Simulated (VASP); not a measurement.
# CuI in VASP: notebook, part 2 of 2

VASP 6.6.1. Earlier steps stand in the parts before.

### Step 3. Single point, r2SCAN (epitaxial 111 strain -0.5%)

The input, POSCAR:

```
CuI
1.0
    0.0176845497      3.0146534822      3.0146534822
    3.0146534822      0.0176845497      3.0146534822
    3.0146534822      3.0146534822      0.0176845497
Cu I
1 1
Direct
    0.0006916584      0.0006916584      0.0006916584
    0.2493083416      0.2493083416      0.2493083416
```

The input, INCAR.step1:

```
ALGO     = Normal         # electronic algorithm
EDIFF    = 1E-4           # SCF threshold, eV
ENCUT    = 520            # plane-wave cutoff, eV
GGA      = PE             # functional
ISMEAR   = 0              # smearing method
LASPH    = T              # aspherical terms in the spheres
LCHARG   = F              # write CHGCAR
LREAL    = F              # projectors in reciprocal space
LWAVE    = T              # write WAVECAR
NBANDS   = 16             # bands
NELM     = 60             # most SCF steps
PREC     = Accurate       # precision mode
SIGMA    = 0.01           # smearing width, eV
```

The input, INCAR.step2:

```
ALGO     = Normal         # electronic algorithm
EDIFF    = 1E-6           # SCF threshold, eV
ENCUT    = 520            # plane-wave cutoff, eV
ISIF     = 2              # what is computed and relaxed
ISMEAR   = 0              # smearing method
ISTART   = 1            
LASPH    = T              # aspherical terms in the spheres
LCHARG   = F              # write CHGCAR
LMIXTAU  = T            
LREAL    = F              # projectors in reciprocal space
LWAVE    = F              # write WAVECAR
METAGGA  = R2SCAN         # meta-GGA
NBANDS   = 16             # bands
NELM     = 60             # most SCF steps
PREC     = Accurate       # precision mode
SIGMA    = 0.01           # smearing width, eV
```

The input, KPOINTS:

```
k-points
0
Gamma
  8 8 8
```

Potentials or basis: VASP PAW PBE potentials, release 64 (Cu, I).

On the command line:

```
$ cat potpaw_PBE.64/Cu/POTCAR potpaw_PBE.64/I/POTCAR > POTCAR
$ cp INCAR.step1 INCAR
$ mpirun -np 1 vasp_std > vasp.out
$ cp INCAR.step2 INCAR
$ mpirun -np 1 vasp_std > vasp.out
```

OUTCAR:

```text
EDIFF = 1E-6
   ENCUT = 520
   ISIF = 2
   ISMEAR = 0
   ISTART = 1
   LASPH = T
   LREAL = F
   METAGGA = R2SCAN
   NELM = 60
   PREC = Accurate

 ion  position               nearest neighbor table
   1  0.001  0.001  0.001-   2 2.60   2 2.60   2 2.60   2 2.60
   2  0.249  0.249  0.249-   1 2.60   1 2.60   1 2.60   1 2.60

  LATTYP: Found a trigonal (rhomboedric) cell.
 ALAT       =     4.2634005182
 COS(alpha) =     0.5058574926

  Lattice vectors:

 A1 = (   0.0176845497,   3.0146534822,   3.0146534822)
[... 625 lines left out ...]
      3       0.4228      2.00000
      4       0.6745      2.00000
      5       2.5569      2.00000
      6       2.6164      2.00000
[... 8 lines left out ...]
     15      14.5879      0.00000
     16      15.3935      0.00000

 [... further k-points ...]
[... 5 lines left out ...]
  --------------------------------------------------------------------------------------
  -------------------------------------------------------------------------------------
  Total        0.0702874      0.0702874      0.0702874     -0.0473307     -0.0473307     -0.0473307
  in kB        2.0734064      2.0734064      2.0734064     -1.3962071     -1.3962071     -1.3962071
  external PRESSURE =       2.0734064 kB  Pullay stress =       0.0000000 kB

 VOLUME and BASIS-vectors are now :
 -----------------------------------------------------------------------------
  energy-cutoff  :      520.00
  volume of cell :       54.31
      direct lattice vectors                 reciprocal lattice vectors
     0.017684550  3.014653482  3.014653482    -0.167323143  0.166347317  0.166347317
     3.014653482  0.017684550  3.014653482     0.166347317 -0.167323143  0.166347317
     3.014653482  3.014653482  0.017684550     0.166347317  0.166347317 -0.167323143

 POSITION                                       TOTAL-FORCE (eV/Angst)
 -----------------------------------------------------------------------------------
      0.00418      0.00418      0.00418        -0.000987     -0.000987     -0.000987
      1.50757      1.50757      1.50757         0.000987      0.000987      0.000987
 -----------------------------------------------------------------------------------
    total drift:                               -0.001540     -0.001540     -0.001540

  FREE ENERGIE OF THE ION-ELECTRON SYSTEM (eV)
  ---------------------------------------------------
  free  energy   TOTEN  =       -35.7947849932 eV

  energy  without entropy=      -35.7947849932  energy(sigma->0) =      -35.79478499
```

OUTCAR.step1:

```text
EDIFF = 1E-4
   ENCUT = 520
   GGA = PE
   ISMEAR = 0
   LASPH = T
[... 677 lines left out ...]
 -----------------------------------------------------------------------------------
      0.00418      0.00418      0.00418        -0.000565     -0.000565     -0.000565
      1.50757      1.50757      1.50757         0.000565      0.000565      0.000565
 -----------------------------------------------------------------------------------
    total drift:                               -0.000506     -0.000506     -0.000506

  FREE ENERGIE OF THE ION-ELECTRON SYSTEM (eV)
  ---------------------------------------------------
  free  energy   TOTEN  =        -5.5535093468 eV

  energy  without entropy=       -5.5535093468  energy(sigma->0) =       -5.55350935
```

OSZICAR.step1:

```text
N       E                     dE             d eps       ncg     rms          rms(c)
DAV:   1     0.101148952996E+03    0.10115E+03   -0.78522E+03  2088   0.121E+03
DAV:   2     0.815151628185E+00   -0.10033E+03   -0.91580E+02  2232   0.229E+02
DAV:   3    -0.557952803830E+01   -0.63947E+01   -0.63216E+01  2760   0.638E+01
DAV:   4    -0.578306768436E+01   -0.20354E+00   -0.20349E+00  2752   0.100E+01
DAV:   5    -0.578648445029E+01   -0.34168E-02   -0.34167E-02  3032   0.132E+00    0.547E+00
DAV:   6    -0.570807690911E+01    0.78408E-01   -0.28161E+00  2160   0.456E+01    0.353E+00
DAV:   7    -0.555464574888E+01    0.15343E+00   -0.67731E-01  2224   0.274E+01    0.175E+00
DAV:   8    -0.555573883384E+01   -0.10931E-02   -0.35085E-02  3296   0.264E+00    0.451E-01
DAV:   9    -0.555331880151E+01    0.24200E-02   -0.94620E-03  2648   0.288E+00    0.125E-01
DAV:  10    -0.555349875381E+01   -0.17995E-03   -0.56565E-04  2552   0.210E-01    0.457E-02
DAV:  11    -0.555350934679E+01   -0.10593E-04   -0.21579E-04  2488   0.418E-01
   1 F= -.55535093E+01 E0= -.55535093E+01  d E =-.881746E-55
```

Run time: 83 s. Hardware: 1 thread of Intel Xeon 6975P-C (Granite Rapids), shared host; peak memory 0.22 GiB.

Results:

```
Free energy            : -35.7948 eV
Pressure               : 0.2 GPa
Band gap on the k mesh : 1.69 eV
```

Levels at points of the mesh, in eV from the valence-band top:
| k point | band 7 | band 8 | band 9 | band 10 | band 11 | band 12 |
| --- | --- | --- | --- | --- | --- | --- |
| (0.00, 0.00, 0.00) | -0.01 | 0.00 | 0.00 | 1.69 | 5.14 | 5.24 |
| (0.50, 0.00, 0.00) | -1.88 | -0.78 | -0.74 | 2.55 | 5.70 | 5.72 |
| (0.50, 0.50, 0.00) | -1.85 | -1.60 | -1.59 | 2.88 | 3.17 | 9.97 |
| (0.50, 0.50, 0.50) | -1.89 | -0.75 | -0.75 | 2.63 | 5.77 | 5.77 |

Caveat: the cell differs from its parent crystal (epitaxial 111 strain -0.5%); the PAW data sets were made with another functional, which shifts forces and pressure a little; spin-orbit coupling is left out, which moves the levels of the heavy elements.
